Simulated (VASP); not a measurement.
# TaS2 in VASP: single point with LDA

Aim: the single point of TaS2 with LDA.

Everything below comes from runs of VASP 6.6.1. Logs are shortened: lines on timing, memory, paths and dates and some standing lists are left out, and cuts for length are marked.

## 1. The cell of the first run

The cell holds a slab with vacuum, 3 atoms: a = 3.227 Å, b = 3.227 Å, c = 24.320 Å, α = 90.00°, β = 90.00°, γ = 120.00°.

## 2. Single point, LDA

INCAR reads:

```
SYSTEM = TaS2
ALGO = Normal
DIPOL = 0.5 0.5 0.379
EDIFF = 1E-6
ENCUT = 400
GGA = CA
GGA_COMPAT = .False.
IDIPOL = 3
ISIF = 2
ISMEAR = 0
LASPH = .True.
LCHARG = .False.
LDIPOL = .True.
LREAL = .False.
LWAVE = .False.
NBANDS = 18
NELM = 120
NELMDL = -8
PREC = Accurate
SIGMA = 0.04
```

KPOINTS reads:

```
k-points
0
Gamma
  12 12 1
  0 0 0
```

POSCAR reads:

```
TaS2
1.0
    3.2274945562      0.0000000000      0.0000000000
   -1.6137472781      2.7950922762      0.0000000000
    0.0000000000      0.0000000000     24.3200000000
S Ta
2 1
Direct
    0.6666666667      0.3333333333      0.3142612362
    0.6666666667      0.3333333333      0.4431580998
    0.3333333333      0.6666666667      0.3789660819
```

Potentials or basis: VASP PAW LDA potentials, release 64 (S, Ta_pv).

On the command line:

```
$ cat potpaw_LDA.64/S/POTCAR potpaw_LDA.64/Ta_pv/POTCAR > POTCAR
$ mpirun -np 1 vasp_std > vasp.out
```

OUTCAR:

```text
SYSTEM = TaS2
   EDIFF = 1E-6
   ENCUT = 400
   GGA = CA
   ISIF = 2
   ISMEAR = 0
   LASPH = .True.
   LREAL = .False.
   NELM = 120
   NELMDL = -8
   PREC = Accurate

 ion  position               nearest neighbor table
   1  0.667  0.333  0.314-   3 2.44   3 2.44   3 2.44
   2  0.667  0.333  0.443-   3 2.43   3 2.43   3 2.43
   3  0.333  0.667  0.379-   2 2.43   2 2.43   2 2.43   1 2.44   1 2.44   1 2.44

  LATTYP: Found a hexagonal cell.
 ALAT       =     3.2274945562
 C/A-ratio  =     7.5352567066

  Lattice vectors:

 A1 = (   3.2274945562,   0.0000000000,   0.0000000000)
 A2 = (  -1.6137472781,   2.7950922762,   0.0000000000)
 A3 = (   0.0000000000,   0.0000000000,  24.3200000000)

Analysis of symmetry for initial positions (statically):
=====================================================================
 Subroutine PRICEL returns:
 Original cell was already a primitive cell.

 Routine SETGRP: Setting up the symmetry group for a
 hexagonal supercell.

 Subroutine GETGRP returns: Found  6 space group operations
 (whereof  6 operations were pure point group operations)
 out of a pool of 24 trial point group operations.

The static configuration has the point symmetry C_3v.

Analysis of symmetry for dynamics (positions and initial velocities):
=====================================================================
 Subroutine PRICEL returns:
 Original cell was already a primitive cell.

 Routine SETGRP: Setting up the symmetry group for a
 hexagonal supercell.

 Subroutine GETGRP returns: Found  6 space group operations
 (whereof  6 operations were pure point group operations)
 out of a pool of 24 trial point group operations.

The dynamic configuration has the point symmetry C_3v.

 Subroutine INISYM returns: Found  6 space group operations
 (whereof  6 operations are pure point group operations),
 and found     1 'primitive' translations

----------------------------------------------------------------------------------------

                                     Primitive cell

  volume of cell :     219.3942

  direct lattice vectors                    reciprocal lattice vectors
     3.227494556  0.000000000  0.000000000     0.309837858  0.178884971  0.000000000
    -1.613747278  2.795092276  0.000000000     0.000000000  0.357769941  0.000000000
     0.000000000  0.000000000 24.320000000     0.000000000  0.000000000  0.041118421

  length of vectors
     3.227494556  3.227494556 24.320000000     0.357769941  0.357769941  0.041118421

  position of ions in fractional coordinates (direct lattice)
     0.666666667  0.333333333  0.314261236
     0.666666667  0.333333333  0.443158100
     0.333333333  0.666666667  0.378966082

  ion indices of the primitive-cell ions
   primitive index   ion index
                 1           1
                 2           2
                 3           3

----------------------------------------------------------------------------------------

 KPOINTS: k-points

Automatic generation of k-mesh.
 Grid dimensions read from file:
 generate k-points for:   12   12    1

 Generating k-lattice:

  Cartesian coordinates                     Fractional coordinates (reciprocal lattice)
     0.025819822  0.014907081  0.000000000     0.083333333  0.000000000  0.000000000
     0.000000000  0.029814162  0.000000000     0.000000000  0.083333333  0.000000000
     0.000000000  0.000000000  0.041118421     0.000000000  0.000000000  1.000000000

  Length of vectors
     0.029814162  0.029814162  0.041118421

  Shift w.r.t. Gamma in fractional coordinates (k-lattice)
     0.000000000  0.000000000  0.000000000

 Subroutine IBZKPT returns following result:
 ===========================================

 Found     19 irreducible k-points:

 Following reciprocal coordinates:
            Coordinates               Weight
  0.000000  0.000000  0.000000      1.000000
  0.083333 -0.000000  0.000000      6.000000
  0.166667  0.000000  0.000000      6.000000
  0.250000  0.000000  0.000000      6.000000
  0.333333 -0.000000  0.000000      6.000000
  0.416667 -0.000000  0.000000      6.000000
[... 11 lines left out ...]
  0.333333  0.250000  0.000000     12.000000
  0.333333  0.333333  0.000000      2.000000
   k-points           NKPTS =     19   k-points in BZ     NKDIM =     19   number of bands    NBANDS=     18
   number of dos      NEDOS =    301   number of ions     NIONS =      3
   total plane-waves  NPLWV =  92160
   dimension x,y,z NGX =    24 NGY =   24 NGZ =  160
   dimension x,y,z NGXF=    48 NGYF=   48 NGZF=  320
   ions per type =               2   1
   NGX,Y,Z   is equivalent  to a cutoff of  12.36, 12.36, 10.94 a.u.
   NGXF,Y,Z  is equivalent  to a cutoff of  24.72, 24.72, 21.87 a.u.
 SYSTEM =  TaS2
   PREC   = accura    normal or accurate (medium, high low for compatibility)
   ISTART =      0    job   : 0-new  1-cont  2-samecut
   ICHARG =      2    charge: 1-file 2-atom 10-const
   ISPIN  =      1    spin polarized calculation?
   LNONCOLLINEAR =      F non collinear calculations
   LSORBIT =      F    spin-orbit coupling
   LASPH  =      T    aspherical Exc in radial PAW
   ENCUT  =  400.0 eV  29.40 Ry    5.42 a.u.   5.26  5.26 39.66*2*pi/ulx,y,z
   NELM   =    120;   NELMIN=  2; NELMDL= -8     # of ELM steps
   EDIFF  = 0.1E-05   stopping-criterion for ELM
   LREAL  =      F    real-space projection
   EDIFFG = 0.1E-04   stopping-criterion for IOM
   NSW    =      0    number of steps for IOM
   IBRION =     -1    ionic relax: 0-MD 1-quasi-New 2-CG
   NFREE  =      0    steps in history (QN), initial steepest desc. (CG)
   ISIF   =      2    stress and relaxation
   ISYM   =      2    0-nonsym 1-usesym 2-fastsym
   POTIM  = 0.5000    time-step for ionic-motion
   TEBEG  =    0.0;   TEEND  =   0.0 temperature during run
   PSTRESS=    0.0 pullay stress
   NELECT =      23.0000    total number of electrons
   NUPDOWN=      -1.0000    fix difference up-down
   EMIN   =  10.00;   EMAX   =-10.00  energy-range for DOS
   EFERMI =   0.00;   METHOD = LEGACY
   ISMEAR =     0;   SIGMA  =   0.04  broadening in eV -4-tet -1-fermi 0-gaus
   EFERMI_NEDOS =   21; number of points for ismear=-14 and -15
   IALGO  =     38    algorithm
   IMIX   =      4    mixing-type and parameters
     AMIX     =   0.40;   BMIX     =  1.00
     AMIX_MAG =   1.60;   BMIX_MAG =  1.00
  volume/ion in A,a.u.               =      73.13       493.52
  Fermi-wavevector in a.u.,A,eV,Ry     =   0.771926  1.458729  8.107301  0.595870
  Thomas-Fermi vector in A             =   1.873448
   LORBIT       =      0    0 simple, 1 ext, 2 COOP (PROOUT), +10 PAW based schemes
   GGA     = CA    functional components
   LHFCALC =     F    Hartree Fock is set to
   AEXX    =    0.0000 exact exchange contribution
   IVDW    =     0    specifies the selected vdW correction
   LEPSILON=     F    determine dielectric tensor
   LRPA    =     F    only Hartree local field effects (RPA)
 non-spin polarized calculation
 Gauss-broadening in eV      SIGMA  =   0.04
  energy-cutoff  :      400.00
  volume of cell :      219.39
 maximum number of plane-waves:      4009
 NGX is ok and might be reduce to    24
   NGX = 11   NGY = 11   NGZ = 79

 dipolmoment           0.000000      0.000000      0.000123 electrons x Angstroem

 number of electron      23.0000004 magnetization

 dipolmoment           0.000000      0.000000     -0.001542 electrons x Angstroem

 Free energy of the ion-electron system (eV)
  ---------------------------------------------------
  ext. energy  EPLUGINS =         0.00000000
  ---------------------------------------------------
  free energy    TOTEN  =       -25.39291936 eV

  energy without entropy =      -25.39095916  energy(sigma->0) =      -25.39193926

 E-fermi :  -3.3596     XC(G=0):  -3.1749

 val. band max:       -3.3869417727   @ k =   0.2500   0.0000   0.0000
 cond. band min:      -3.2336859452   @ k =   0.3333   0.1667   0.0000
 fundamental gap:      0.1532558275
 Fermi energy:        -3.3595559628

 k-point     1 :       0.0000    0.0000    0.0000
  band No.  band energies     occupation
      1     -37.4337      2.00000
      2     -37.2330      2.00000
      3     -37.2330      2.00000
      4     -17.5145      2.00000
      5     -15.8457      2.00000
      6      -9.1513      2.00000
[... 10 lines left out ...]
     17       1.8180      0.00000
     18       2.4771      0.00000

 k-point     2 :       0.0833   -0.0000    0.0000
  band No.  band energies     occupation
      1     -37.4280      2.00000
      2     -37.2631      2.00000
      3     -37.2398      2.00000
      4     -17.4006      2.00000
      5     -15.8114      2.00000
      6      -9.0152      2.00000
[... 10 lines left out ...]
     17       2.2535      0.00000
     18       2.6145      0.00000

 k-point     3 :       0.1667    0.0000    0.0000
  band No.  band energies     occupation
      1     -37.4123      2.00000
      2     -37.3443      2.00000
      3     -37.2583      2.00000
      4     -17.0781      2.00000
      5     -15.7142      2.00000
      6      -8.6488      2.00000
[... 10 lines left out ...]
     17       2.8731      0.00000
     18       3.0023      0.00000

 k-point     4 :       0.2500    0.0000    0.0000
  band No.  band energies     occupation
      1     -37.4532      2.00000
      2     -37.3907      2.00000
      3     -37.2834      2.00000
      4     -16.6041      2.00000
      5     -15.5723      2.00000
      6      -8.2835      2.00000
[... 270 lines left out ...]
      4     -15.4846      2.00000
      5     -15.2194      2.00000
      6      -8.4909      2.00000
[... 10 lines left out ...]
     17       4.0407      0.00000
     18       5.0498      0.00000

 k-point    18 :       0.3333    0.2500    0.0000
  band No.  band energies     occupation
      1     -37.5908      2.00000
      2     -37.4589      2.00000
      3     -37.3394      2.00000
      4     -15.2474      2.00000
      5     -15.1357      2.00000
      6      -8.4516      2.00000
[... 10 lines left out ...]
     17       3.5732      0.00000
     18       4.8945      0.00000

 k-point    19 :       0.3333    0.3333    0.0000
  band No.  band energies     occupation
      1     -37.5582      2.00000
      2     -37.5095      2.00000
      3     -37.3365      2.00000
      4     -15.1640      2.00000
      5     -15.0964      2.00000
      6      -8.5431      2.00000
[... 10 lines left out ...]
     17       3.8522      0.00000
     18       4.2804      0.00000

------------------------ aborting loop because EDIFF is reached ----------------------------------------

 vacuum level on the upper side and lower side of the slab       (xc-potential included)        -0.024         0.006

  FORCE on cell =-STRESS in cart. coord.  units (eV):
  Direction    XX          YY          ZZ          XY          YZ          ZX
  --------------------------------------------------------------------------------------
  -------------------------------------------------------------------------------------
  Total        1.4781044      1.4781044     -0.0298201      0.0000000      0.0000000      0.0000000
  in kB       10.7942001     10.7942001     -0.2177684      0.0000000      0.0000000      0.0000000
  external PRESSURE =       7.1235439 kB  Pullay stress =       0.0000000 kB

 VOLUME and BASIS-vectors are now :
 -----------------------------------------------------------------------------
  energy-cutoff  :      400.00
  volume of cell :      219.39
      direct lattice vectors                 reciprocal lattice vectors
     3.227494556  0.000000000  0.000000000     0.309837858  0.178884971  0.000000000
    -1.613747278  2.795092276  0.000000000     0.000000000  0.357769941  0.000000000
     0.000000000  0.000000000 24.320000000     0.000000000  0.000000000  0.041118421

 POSITION                                       TOTAL-FORCE (eV/Angst)
 -----------------------------------------------------------------------------------
      1.61375      0.93170      7.64283        -0.000000     -0.000000      0.080729
      1.61375      0.93170     10.77760         0.000000     -0.000000      0.078308
     -0.00000      1.86339      9.21646        -0.000000      0.000000     -0.159037
 -----------------------------------------------------------------------------------
    total drift:                               -0.000000      0.000000      0.000095

  FREE ENERGIE OF THE ION-ELECTRON SYSTEM (eV)
  ---------------------------------------------------
  free  energy   TOTEN  =       -25.3929193584 eV

  energy  without entropy=      -25.3909591581  energy(sigma->0) =      -25.39193926

 vacuum level on the upper side and lower side of the slab         2.710         2.742
```

Wall time 75 s (1 thread of Intel Xeon 8481C, shared host); peak memory 0.24 GiB.

What came out:

```yaml
Free_energy: -25.3929 eV
Largest_force: 0.159 eV/Å
Band_gap_on_the_k_mesh: zero (an odd number of electrons rules out a gap without spin polarisation)
```

Forces on the atoms (eV/Å):
```
S    0.000  0.000  0.081
S    0.000  0.000  0.078
Ta   0.000  0.000 -0.159
```

Levels at points of the mesh, in eV from the Fermi level:
```
           k point  band 7  band 8  band 9  band 10  band 11  band 12  band 13  band 14  band 15  band 16
(0.00, 0.00, 0.00)   -2.24   -2.24   -1.67    -1.01    -1.01     0.87     3.61     3.61     3.68     3.68
(0.50, 0.00, 0.00)   -4.57   -3.84   -2.81    -1.60    -0.90    -0.23     4.14     4.44     4.66     5.67
```

Caveat: spin-orbit coupling is left out, which moves the levels of the heavy elements; an odd number of electrons without spin polarisation forces a metal; a magnetic or distorted state may lie lower.

The gap in the log of VASP goes by the Fermi energy; the results here count the filled bands.